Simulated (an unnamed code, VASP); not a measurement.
## Pt: VASP beside the unnamed code

```xyz
4
Lattice="2.7833 0.0000 0.0000 -1.3916 2.4104 0.0000 0.0000 0.0000 9.3569" Properties=species:S:1:pos:R:3 pbc="T T T"
Pt   -1.3916    2.4104    9.3569
Pt   -1.3916    2.4104    4.6784
Pt    0.0000    1.6069    2.3392
Pt    1.3916    0.8035    7.0177
```

Alike in both runs: task single point; functional PBE; k mesh 17 × 17 × 5; occupations fermi-dirac, width 0.05 eV; collinear spin.

|  | VASP | unnamed code |
| --- | --- | --- |
| version | VASP 6.6.1 | unnamed code |
| potentials or method | VASP PAW PBE potentials, release 64 (Pt) | plane waves (420 eV) with PAW, scalar-relativistic |
| plane-wave cutoff (eV) | 520 | 420 |
| valence electrons in the cell | 40 | 72 |

|  | VASP | unnamed code | unnamed code less VASP |
| --- | --- | --- | --- |
| net moment per atom (μB) | 0.00 | 0.00 | 0.000 |

The functional is the same, so the differences come from potentials, cutoffs and numerics. VASP's potentials hold 40 valence electrons a cell and the unnamed code's 72, so a difference there can come from the potentials and not from the codes. The unnamed code's warnings: seeded moment not kept.

Spin-orbit coupling is off throughout.

Cost of the runs:

- unnamed code: 9.7 s of wall time on 2 threads of an Intel Xeon 6975P-C (Granite Rapids), started by `dft run input.yaml --threads 2 --pin off --max-ram 6144MiB --backend cpu --events-out ev --progress --plain --runs-dir out`.

Each run was timed once on a host shared with other jobs, which can slow it. A run may also have computed things that aren't shown. The unnamed code was a development build.
